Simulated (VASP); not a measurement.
# Pd (Fm-3m) in VASP: notebook

Runs on Pd. Level: PBEsol. Tasks: single point, relaxation of cell and atoms.

All numbers are computed with VASP 6.6.1; they aren't measurements. Logs are shortened: lines on timing, memory, paths and dates and some standing lists are left out, and cuts for length are marked.

## 1. The cell of the first run

The structure is cubic, space group Fm-3m (No. 225). The conventional cell has a = 3.880 Å, b = 3.880 Å, c = 3.880 Å, α = 90.00°, β = 90.00°, γ = 90.00°. Pd (site symmetry m-3m) has 12 Pd at 2.74 Å within 3.6 Å.

## 2. Single point, PBEsol

INCAR

```
SYSTEM = Pd
PREC = Accurate ; ENCUT = 500
EDIFF = 1E-6 ; ISMEAR = -1
SIGMA = 0.1 ; LREAL = .False.
LASPH = .True. ; NELM = 120
ALGO = Normal ; ISIF = 2
LWAVE = .False. ; LCHARG = .False.
GGA = PS ; NBANDS = 11
GGA_COMPAT = .False.
```

KPOINTS

```
Automatic mesh
0
Gamma
  11 11 11
  0 0 0
```

POSCAR

```
Pd
1.0
    0.0000000000      1.9400706961      1.9400706961
    1.9400706961      0.0000000000      1.9400706961
    1.9400706961      1.9400706961      0.0000000000
Pd
1
Direct
    0.0000000000      0.0000000000      0.0000000000
```

Potentials or basis: VASP PAW PBE potentials, release 64 (Pd).

Launch:

```console
$ cat potpaw_PBE.64/Pd/POTCAR > POTCAR
$ mpirun -np 1 vasp_std > vasp.out
```

OUTCAR:

```text
SYSTEM = Pd
   PREC = Accurate
   ENCUT = 500
   EDIFF = 1E-6
   ISMEAR = -1
   LREAL = .False.
   LASPH = .True.
   NELM = 120
   ISIF = 2
   GGA = PS

 ion  position               nearest neighbor table
   1  0.000  0.000  0.000-

  LATTYP: Found a face centered cubic cell.
 ALAT       =     3.8801413922

  Lattice vectors:

 A1 = (   0.0000000000,   1.9400706961,   1.9400706961)
 A2 = (   1.9400706961,   0.0000000000,   1.9400706961)
 A3 = (   1.9400706961,   1.9400706961,   0.0000000000)

Analysis of symmetry for initial positions (statically):
=====================================================================
 Subroutine PRICEL returns:
 Original cell was already a primitive cell.

 Routine SETGRP: Setting up the symmetry group for a
 face centered cubic supercell.

 Subroutine GETGRP returns: Found 48 space group operations
 (whereof 48 operations were pure point group operations)
 out of a pool of 48 trial point group operations.

The static configuration has the point symmetry O_h .

Analysis of symmetry for dynamics (positions and initial velocities):
=====================================================================
 Subroutine PRICEL returns:
 Original cell was already a primitive cell.

 Routine SETGRP: Setting up the symmetry group for a
 face centered cubic supercell.

 Subroutine GETGRP returns: Found 48 space group operations
 (whereof 48 operations were pure point group operations)
 out of a pool of 48 trial point group operations.

The dynamic configuration has the point symmetry O_h .

 Subroutine INISYM returns: Found 48 space group operations
 (whereof 48 operations are pure point group operations),
 and found     1 'primitive' translations

----------------------------------------------------------------------------------------

                                     Primitive cell

  volume of cell :      14.6044

  direct lattice vectors                    reciprocal lattice vectors
     0.000000000  1.940070696  1.940070696    -0.257722567  0.257722567  0.257722567
     1.940070696  0.000000000  1.940070696     0.257722567 -0.257722567  0.257722567
     1.940070696  1.940070696  0.000000000     0.257722567  0.257722567 -0.257722567

  length of vectors
     2.743674290  2.743674290  2.743674290     0.446388580  0.446388580  0.446388580

  position of ions in fractional coordinates (direct lattice)
     0.000000000  0.000000000  0.000000000

  ion indices of the primitive-cell ions
   primitive index   ion index
                 1           1

----------------------------------------------------------------------------------------

 KPOINTS: Automatic mesh

Automatic generation of k-mesh.
 Grid dimensions read from file:
 generate k-points for:   11   11   11

 Generating k-lattice:

  Cartesian coordinates                     Fractional coordinates (reciprocal lattice)
    -0.023429324  0.023429324  0.023429324     0.090909091  0.000000000  0.000000000
     0.023429324 -0.023429324  0.023429324     0.000000000  0.090909091  0.000000000
     0.023429324  0.023429324 -0.023429324     0.000000000  0.000000000  0.090909091

  Length of vectors
     0.040580780  0.040580780  0.040580780

  Shift w.r.t. Gamma in fractional coordinates (k-lattice)
     0.000000000  0.000000000  0.000000000

 Subroutine IBZKPT returns following result:
 ===========================================

 Found     56 irreducible k-points:

 Following reciprocal coordinates:
            Coordinates               Weight
  0.000000  0.000000  0.000000      1.000000
  0.090909  0.000000  0.000000      8.000000
  0.181818  0.000000  0.000000      8.000000
  0.272727  0.000000  0.000000      8.000000
  0.363636  0.000000  0.000000      8.000000
  0.454545  0.000000  0.000000      8.000000
[... 16 lines left out ...]
 -0.272727  0.181818  0.000000     24.000000
 -0.181818  0.181818  0.000000     12.000000
 [... further k-points ...]
   k-points           NKPTS =     56   k-points in BZ     NKDIM =     56   number of bands    NBANDS=     11
   number of dos      NEDOS =    301   number of ions     NIONS =      1
   total plane-waves  NPLWV =   8000
   dimension x,y,z NGX =    20 NGY =   20 NGZ =   20
   dimension x,y,z NGXF=    40 NGYF=   40 NGZF=   40
   ions per type =               1
   NGX,Y,Z   is equivalent  to a cutoff of  12.12, 12.12, 12.12 a.u.
   NGXF,Y,Z  is equivalent  to a cutoff of  24.24, 24.24, 24.24 a.u.
 SYSTEM =  Pd
   PREC   = accura    normal or accurate (medium, high low for compatibility)
   ISTART =      0    job   : 0-new  1-cont  2-samecut
   ICHARG =      2    charge: 1-file 2-atom 10-const
   ISPIN  =      1    spin polarized calculation?
   LNONCOLLINEAR =      F non collinear calculations
   LSORBIT =      F    spin-orbit coupling
   LASPH  =      T    aspherical Exc in radial PAW
   ENCUT  =  500.0 eV  36.75 Ry    6.06 a.u.   5.00  5.00  5.00*2*pi/ulx,y,z
   NELM   =    120;   NELMIN=  2; NELMDL= -5     # of ELM steps
   EDIFF  = 0.1E-05   stopping-criterion for ELM
   LREAL  =      F    real-space projection
   EDIFFG = 0.1E-04   stopping-criterion for IOM
   NSW    =      0    number of steps for IOM
   IBRION =     -1    ionic relax: 0-MD 1-quasi-New 2-CG
   NFREE  =      0    steps in history (QN), initial steepest desc. (CG)
   ISIF   =      2    stress and relaxation
   ISYM   =      2    0-nonsym 1-usesym 2-fastsym
   POTIM  = 0.5000    time-step for ionic-motion
   TEBEG  =    0.0;   TEEND  =   0.0 temperature during run
   PSTRESS=    0.0 pullay stress
   NELECT =      10.0000    total number of electrons
   NUPDOWN=      -1.0000    fix difference up-down
   EMIN   =  10.00;   EMAX   =-10.00  energy-range for DOS
   EFERMI =   0.00;   METHOD = LEGACY
   ISMEAR =    -1;   SIGMA  =   0.10  broadening in eV -4-tet -1-fermi 0-gaus
   EFERMI_NEDOS =   21; number of points for ismear=-14 and -15
   IALGO  =     38    algorithm
   IMIX   =      4    mixing-type and parameters
     AMIX     =   0.40;   BMIX     =  1.00
     AMIX_MAG =   1.60;   BMIX_MAG =  1.00
  volume/ion in A,a.u.               =      14.60        98.56
  Fermi-wavevector in a.u.,A,eV,Ry     =   1.442937  2.726755 28.328232  2.082066
  Thomas-Fermi vector in A             =   2.561401
   LORBIT       =      0    0 simple, 1 ext, 2 COOP (PROOUT), +10 PAW based schemes
   GGA     = PS    functional components
   LHFCALC =     F    Hartree Fock is set to
   AEXX    =    0.0000 exact exchange contribution
   IVDW    =     0    specifies the selected vdW correction
   LEPSILON=     F    determine dielectric tensor
   LRPA    =     F    only Hartree local field effects (RPA)
 non-spin polarized calculation
  energy-cutoff  :      500.00
  volume of cell :       14.60
 maximum number of plane-waves:       379
   NGX =  9   NGY =  9   NGZ =  9

 number of electron      10.0000001 magnetization

 Free energy of the ion-electron system (eV)
  ---------------------------------------------------
  ext. energy  EPLUGINS =         0.00000000
  ---------------------------------------------------
  free energy    TOTEN  =        -5.98368337 eV

  energy without entropy =       -5.91343188  energy(sigma->0) =       -5.94855762

 E-fermi :   9.8290     XC(G=0): -13.4418

 val. band max:        9.8245782764   @ k =   0.4545   0.1818   0.0000
 cond. band min:       9.8704413354   @ k =   0.3636   0.2727   0.0909
 fundamental gap:      0.0458630590
 Fermi energy:         9.8289978242

 k-point     1 :       0.0000    0.0000    0.0000
  band No.  band energies     occupation
      1       2.4716      2.00000
      2       6.8942      2.00000
      3       6.8942      2.00000
      4       6.8942      2.00000
      5       8.5505      1.99999
      6       8.5505      1.99999
      7      26.9219      0.00000
      8      31.7459      0.00000
      9      31.7459      0.00000
     10      31.7459      0.00000
     11      35.8590      0.00000

 k-point     2 :       0.0909    0.0000    0.0000
  band No.  band energies     occupation
      1       2.7711      2.00000
      2       6.7905      2.00000
      3       6.9957      2.00000
      4       6.9957      2.00000
      5       8.5042      2.00000
      6       8.5042      2.00000
      7      27.2249      0.00000
      8      30.0321      0.00000
      9      32.0940      0.00000
     10      32.0940      0.00000
     11      35.9328      0.00000

 k-point     3 :       0.1818    0.0000    0.0000
  band No.  band energies     occupation
      1       3.5606      2.00000
      2       6.6391      2.00000
      3       7.1799      2.00000
      4       7.1799      2.00000
      5       8.4975      2.00000
      6       8.4975      2.00000
      7      26.6538      0.00000
      8      28.1903      0.00000
      9      32.9698      0.00000
     10      32.9698      0.00000
     11      35.8273      0.00000

 k-point     4 :       0.2727    0.0000    0.0000
  band No.  band energies     occupation
      1       4.3203      2.00000
      2       7.0450      2.00000
      3       7.1669      2.00000
      4       7.1669      2.00000
      5       8.8119      1.99992
      6       8.8119      1.99992
      7      23.5014      0.00000
      8      27.8235      0.00000
      9      33.4314      0.00000
     10      33.4314      0.00000
     11      35.7047      0.00000

 k-point     5 :       0.3636    0.0000    0.0000
  band No.  band energies     occupation
      1       4.4635      2.00000
      2       6.9955      2.00000
      3       6.9955      2.00000
      4       8.5698      1.99999
      5       9.3392      1.98518
      6       9.3392      1.98518
      7      20.1903      0.00000
      8      26.9429      0.00000
      9      32.1266      0.00000
     10      32.1266      0.00000
     11      36.5160      0.00000
[... 211 lines left out ...]
 k-point    21 :      -0.4545    0.1818    0.0000
  band No.  band energies     occupation
      1       5.0316      2.00000
      2       6.3175      2.00000
      3       7.5203      2.00000
      4       7.6174      2.00000
      5       9.7186      1.50208
      6      13.7711      0.00000
      7      17.1763      0.00000
      8      25.5407      0.00000
      9      28.7859      0.00000
     10      28.8435      0.00000
     11      35.9499      0.00000

 k-point    22 :      -0.3636    0.1818    0.0000
  band No.  band energies     occupation
      1       5.1723      2.00000
      2       6.4205      2.00000
      3       7.4830      2.00000
      4       7.4986      2.00000
      5       9.2120      1.99582
      6      12.8706      0.00000
      7      18.7015      0.00000
      8      25.0258      0.00000
      9      28.7276      0.00000
     10      30.4659      0.00000
     11      35.9420      0.00000

 k-point    23 :      -0.2727    0.1818    0.0000
  band No.  band energies     occupation
      1       5.3471      2.00000
      2       6.5158      2.00000
      3       6.8914      2.00000
      4       7.6193      2.00000
      5       8.5063      2.00000
      6      11.2433      0.00000
      7      21.9066      0.00000
      8      25.0511      0.00000
      9      29.4464      0.00000
     10      32.8143      0.00000
     11      34.3866      0.00000

 k-point    24 :      -0.1818    0.1818    0.0000
  band No.  band energies     occupation
      1       4.9772      2.00000
      2       6.1903      2.00000
      3       7.0953      2.00000
      4       7.8225      2.00000
      5       7.8776      2.00000
      6       9.9485      0.46484
      7      24.8706      0.00000
      8      25.8476      0.00000
      9      30.9793      0.00000
     10      32.3483      0.00000
     11      34.9416      0.00000

 [... further k-points ...]

------------------------ aborting loop because EDIFF is reached ----------------------------------------

  FORCE on cell =-STRESS in cart. coord.  units (eV):
  Direction    XX          YY          ZZ          XY          YZ          ZX
  --------------------------------------------------------------------------------------
  -------------------------------------------------------------------------------------
  Total       -0.0262184     -0.0262184     -0.0262184     -0.0000000     -0.0000000      0.0000000
  in kB       -2.8762988     -2.8762988     -2.8762988     -0.0000000     -0.0000000      0.0000000
  external PRESSURE =      -2.8762988 kB  Pullay stress =       0.0000000 kB

 VOLUME and BASIS-vectors are now :
 -----------------------------------------------------------------------------
  energy-cutoff  :      500.00
  volume of cell :       14.60
      direct lattice vectors                 reciprocal lattice vectors
     0.000000000  1.940070696  1.940070696    -0.257722567  0.257722567  0.257722567
     1.940070696  0.000000000  1.940070696     0.257722567 -0.257722567  0.257722567
     1.940070696  1.940070696  0.000000000     0.257722567  0.257722567 -0.257722567

 POSITION                                       TOTAL-FORCE (eV/Angst)
 -----------------------------------------------------------------------------------
      0.00000      0.00000      0.00000         0.000000      0.000000      0.000000
 -----------------------------------------------------------------------------------
    total drift:                                0.000000      0.000000      0.000000

  FREE ENERGIE OF THE ION-ELECTRON SYSTEM (eV)
  ---------------------------------------------------
  free  energy   TOTEN  =        -5.9836833677 eV

  energy  without entropy=       -5.9134318764  energy(sigma->0) =       -5.94855762
```

Run time: 8 s. Hardware: 1 thread of Intel Xeon 8259CL, shared host; peak memory 0.13 GiB.

Results:

```
Free energy            : -5.9837 eV
Pressure               : -0.3 GPa
Band gap on the k mesh : zero (bands 5 and 6 overlap by 1.53 eV)
```

Levels at points of the mesh, in eV from the Fermi level:
| k point | band 3 | band 4 | band 5 | band 6 | band 7 | band 8 |
| --- | --- | --- | --- | --- | --- | --- |
| (0.00, 0.00, 0.00) | -2.93 | -2.93 | -1.28 | -1.28 | 17.09 | 21.92 |

Caveat: the PAW data sets were made with another functional, which shifts forces and pressure a little.

## 3. Relaxation of cell and atoms, PBEsol

This run uses another cell than the first one, of 14.75 Å³/atom.

INCAR

```
SYSTEM = Pd
ALGO = Normal ; EDIFF = 1E-7
EDIFFG = -0.02 ; ENCUT = 500
GGA = PS ; GGA_COMPAT = .FALSE.
IBRION = 2 ; ISIF = 3
ISMEAR = -1 ; LASPH = .TRUE.
LCHARG = .FALSE. ; LREAL = .FALSE.
LWAVE = .FALSE. ; NELM = 120
NELMIN = 4 ; NSW = 80
PREC = Accurate ; SIGMA = 0.1
```

KPOINTS

```
k-points
0
G
  11 11 11
  0 0 0
```

POSCAR

```
Pd
1.0
    0.0000000000      1.9465000000      1.9465000000
    1.9465000000      0.0000000000      1.9465000000
    1.9465000000      1.9465000000      0.0000000000
Pd
1
Direct
    0.0000000000      0.0000000000      0.0000000000
```

Potentials or basis: VASP PAW PBE potentials, release 64 (Pd).

Launch:

```console
$ cat potpaw_PBE.64/Pd/POTCAR > POTCAR
$ mpirun -np 1 vasp_std > vasp.out
```

It took 12 s on 1 thread of Intel Xeon 8259CL, shared host; peak memory 0.13 GiB.

Results (log left out):

| Quantity | Value |
| --- | --- |
| Free energy | -5.9838 eV |
| Relaxed volume | 14.58 Å³/atom |
| Relaxed cell | a = 2.742 Å, b = 2.742 Å, c = 2.742 Å, α = 60.00°, β = 60.00°, γ = 60.00° |
| Space group after relaxing (to 0.1 Å) | Fm-3m (No. 225) |
| Energy gained by relaxing | 1.2 meV/atom |
| Ionic steps | 3 |
| Pressure after relaxing | 0.0 GPa |
| Band gap on the k mesh | zero (bands 5 and 6 overlap by 1.54 eV) |

Step by step:
```tsv
step	energy change (eV)	largest force (eV/Å)	pressure (GPa)	volume (Å³)
1	0.0000	0.0000	-2.23	14.75
2	0.0019	0.0000	3.88	14.32
3	-0.0012	0.0000	0.00	14.58
```

Final structure:
```xyz
1
Lattice="0.0000 1.9391 1.9391 1.9391 0.0000 1.9391 1.9391 1.9391 0.0000" Properties=species:S:1:pos:R:3 pbc="T T T"
Pd    0.0000    0.0000    0.0000
```

Levels at points of the mesh, in eV from the Fermi level:
| k point | band 2 | band 3 | band 4 | band 5 | band 6 | band 7 | band 8 | band 9 |
| --- | --- | --- | --- | --- | --- | --- | --- | --- |
| (0.00, 0.00, 0.00) | -2.94 | -2.94 | -2.94 | -1.28 | -1.28 | 17.09 | 21.93 | 21.93 |

Caveat: the PAW data sets were made with another functional, which shifts forces and pressure a little.

The gap in the log of VASP goes by the Fermi energy; the results here count the filled bands.